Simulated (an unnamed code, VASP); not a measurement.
**Mg3CdS4: VASP beside the unnamed code**

```
Mg Cd S
1.0
     4.07694    0.00000    0.00000
     0.00000    4.07694    0.00000
     0.00000    0.00000   11.45996
Mg Cd S
3 1 4
Direct
  0.00000 0.00000 0.74442
  0.00000 0.00000 0.25558
  0.50000 0.50000 0.50000
  0.50000 0.50000 0.00000
  0.50000 0.00000 0.13453
  0.00000 0.50000 0.37780
  0.50000 0.00000 0.62220
  0.00000 0.50000 0.86547
```

Alike in both runs: functional PBE; k mesh 6 × 6 × 2; occupations gaussian, width 0.02 eV; no spin polarisation.

The unnamed code relaxed the structure, and its values are those at the end. VASP's run is a single point on that final structure, the one shown.

```csv
,VASP,unnamed code
version,VASP 6.6.1,unnamed code
potentials or method,"VASP PAW PBE potentials, release 64 (Mg, Cd, S)","scalar-relativistic, plane waves, PAW"
plane-wave cutoff (eV),600,420
valence electrons in the cell,42,74
```

VASP gave:

| Quantity | Value |
| --- | --- |
| gap on the k mesh at the Fermi level (eV) | 2.53 |
| least direct gap on the mesh (eV) | 2.53 |
| pressure (GPa) | 0.0 |
| rms of the force components (eV/Å) | 0.013 |

What did the unnamed code give for the same quantities?

gap on the k mesh at the Fermi level (eV): 2.53; least direct gap on the mesh (eV): 2.53; pressure (GPa): 0.0; rms of the force components (eV/Å): 0.000.

VASP's potentials hold 42 valence electrons a cell and the unnamed code's 74, so a difference there can come from the potentials and not from the codes.

How long it took:

- unnamed code: 26 s of wall time on 1 thread of an Intel Xeon 6975P-C (Granite Rapids), started by `dft run input.yaml --threads 1 --pin off --max-ram 2560MiB --backend cpu --events-out ev --progress --plain --runs-dir out`.

Each time is that of a single run on a host shared with other jobs, which can slow it. The unnamed code's time covers its whole relaxation, of 4 steps. The unnamed code was a development build. These times show the scale of the cost.
